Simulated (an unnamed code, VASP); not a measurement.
Two plane-wave programs on Y4N3

```
Y N
1.0
     6.08004    0.00000    0.00000
    -3.04002    5.26547    0.00000
     0.00000    0.00000    6.70743
Y N
4 3
Direct
  0.33333 0.66667 0.28080
  0.66667 0.33333 0.28080
  0.33333 0.66667 0.70267
  0.66667 0.33333 0.70267
  0.50000 0.00000 0.49195
  0.00000 0.50000 0.49195
  0.50000 0.50000 0.49195
```

Alike in both runs: functional PBE; k mesh 4 × 4 × 3; occupations gaussian, width 0.2 eV; no spin polarisation.

The unnamed code relaxed the structure, and its values are those at the end. VASP's run is a single point on that final structure, the one shown.

```csv
,VASP,unnamed code
version,VASP 6.6.1,unnamed code
potentials or method,"VASP PAW PBE potentials, release 64 (Y_sv, N)","scalar-relativistic, plane waves, PAW"
plane-wave cutoff (eV),520,420
valence electrons in the cell,59,59
```

The unnamed code gave:

| Item | Value |
| --- | --- |
| gap on the k mesh at the Fermi level (eV) | none |
| pressure (GPa) | 0.5 |
| rms of the force components (eV/Å) | 0.029 |

Task: What did VASP give for the same quantities?

Result: gap on the k mesh at the Fermi level (eV): none; pressure (GPa): 0.5; rms of the force components (eV/Å): 0.028.

A gap of «none» marks a metal or a gap that the smearing closes.

Run times:

|  | unnamed code | VASP |
| --- | --- | --- |
| wall time | 40 s | not given |
| run on | 1 thread | 1 core |
| processor | Intel Xeon Platinum 8375C (Ice Lake) | Intel Xeon 8259CL |
| launch command | `dft run input.yaml --threads 1 --pin off --max-ram 2560MiB --backend cpu --events-out ev --progress --plain --runs-dir out` | `mpirun -np 1 vasp_std > vasp.out` |

Each time is that of a single run on a host shared with other jobs, which can slow it. The unnamed code's time covers its whole relaxation, of 10 steps. The unnamed code was a development build. These times show the scale of the cost.
